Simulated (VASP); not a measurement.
Wanted: the native input for a VASP 6.6.1 run.

```yaml
Task: single point
Functional: PBE
Potentials_or_basis: VASP PAW PBE potentials, release 64 (Rb_sv, Pd, N)
Cutoff: 600 eV
k_mesh: 3 × 3 × 2
Occupations: gaussian, width 0.15 eV
Spin: no spin polarisation
Dipole_correction: no
Further_INCAR_settings: ALGO = Normal; EDIFF = 1e-06; NBANDS = 42
```

The structure of RbPd4N3 lies in POSCAR:

```
RbPd4N3
1.0
    4.9947639156      0.0000000029      0.0000000000
   -2.4973819603      4.3255924354      0.0000000000
    0.0000000000      0.0000000000      6.6015121530
Rb Pd N
1 4 3
Direct
    0.0000000000      0.0000000000      0.5000000000
    0.3333333333      0.6666666667      0.2744859781
    0.6666666667      0.3333333333      0.2744859781
    0.6666666667      0.3333333333      0.7255140219
    0.3333333333      0.6666666667      0.7255140219
    0.3333333333      0.6666666667      0.0000000000
    0.6666666667      0.3333333333      0.0000000000
    0.0000000000      0.0000000000      0.0000000000
```

The cell was generated, and may not be a known phase.

One way to write it, as run:

INCAR

```
PREC = Accurate ; ENCUT = 600
EDIFF = 1E-6 ; ISMEAR = 0
SIGMA = 0.15 ; LREAL = F
LASPH = T ; NELM = 120
ALGO = Normal ; ISIF = 2
LWAVE = F ; LCHARG = T
GGA = PE ; LELF = T
LVHAR = T ; NBANDS = 42
GGA_COMPAT = F
```

KPOINTS

```
regular mesh
0
Gamma
  3 3 2
```

Potentials or basis: VASP PAW PBE potentials, release 64 (Rb_sv, Pd, N).

Run with:

```bash
$ cat potpaw_PBE.64/Rb_sv/POTCAR potpaw_PBE.64/Pd/POTCAR potpaw_PBE.64/N/POTCAR > POTCAR
$ mpirun -np 1 vasp_std > vasp.out
```

Results of the run:

```yaml
Pressure: -0.3 GPa
Largest_force: 0.081 eV/Å
Band_gap_on_the_k_mesh: zero (bands 32 and 33 overlap by 0.57 eV)
```

Caveat: the k points lie up to 0.48 Å⁻¹ apart, too coarse for converged energies and pressures of a metal.

Run time: 94 s on 1 thread of Intel Xeon 8481C, on a shared host, peak memory 0.3 GiB.
